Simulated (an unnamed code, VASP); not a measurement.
## One calculation of La5Mg, two programs

File INCAR:

```
PREC = Accurate
ENCUT = 520
EDIFF = 1E-6
ISMEAR = 1
SIGMA = 0.05
LREAL = F
LASPH = T
NELM = 60
ALGO = Normal
ISIF = 2
LWAVE = F
LCHARG = F
NBANDS = 38
```

File KPOINTS:

```
regular mesh
0
Gamma
  4 4 4
```

Contents of POSCAR:

```
La5Mg
1.0
    6.6785101034      0.0000000000      0.0000000000
   -3.3392545324      5.7837592512      0.0000000000
    0.0000000000      0.0000000000      6.0501134287
La Mg
5 1
Direct
    0.3333333333      0.6666666667      0.5000000000
    0.0000000000      0.6884840000      0.0000000000
    0.6884840000      0.0000000000      0.0000000000
    0.3115160000      0.3115160000      0.0000000000
    0.6666666667      0.3333333333      0.5000000000
    0.0000000000      0.0000000000      0.5000000000
```

Input for the unnamed code:

```yaml
crystal:
  lattice:
    - [6.678510103387002, 0.0, 0.0]
    - [-3.3392545324440914, 5.783759251233608, 0.0]
    - [0.0, 0.0, 6.050113428682162]
  atoms:
    - { symbol: La, position: [0.3333333333333333, 0.6666666666666666, 0.5] }
    - { symbol: La, position: [0.0, 0.688484, 0.0] }
    - { symbol: La, position: [0.688484, 0.0, 0.0] }
    - { symbol: La, position: [0.311516, 0.311516, 0.0] }
    - { symbol: La, position: [0.6666666666666666, 0.3333333333333333, 0.5] }
    - { symbol: Mg, position: [0.0, 0.0, 0.5] }
basis:
  ecutwfc: 517.016338673772
kpoints:
  mp_grid:
    grid: [4, 4, 4]
hamiltonian:
  xc: lda
scf:
  max_iter: 55
  occupations:
    method: methfessel_paxton
    width: 0.05
output:
  stress: true
```

Alike in both runs: task single point; functional LDA; k mesh 4 × 4 × 4; occupations methfessel-paxton of order 1, width 0.05 eV; no spin polarisation.

|  | VASP | unnamed code |
| --- | --- | --- |
| version | VASP 6.6.1 | unnamed code |
| potentials or method | VASP PAW LDA potentials, release 64 (La, Mg), cutoff 520 eV | plane waves, PAW |
| valence electrons in the cell | 57 | 65 |

VASP gave:

* pressure (GPa): -5.3
* traceless stress, the component that is largest in VASP (GPa): 0.12

Which values does the unnamed code return?

Pressure (GPa): -5.2; traceless stress, the component that is largest in VASP (GPa): 0.12.

LDA's correlation is that of Perdew and Zunger in VASP and of Perdew and Wang (1992) in the unnamed code. VASP's potentials hold 57 valence electrons a cell and the unnamed code's 65, so a difference there can come from the potentials and not from the codes.

Neither program's run includes spin-orbit coupling.
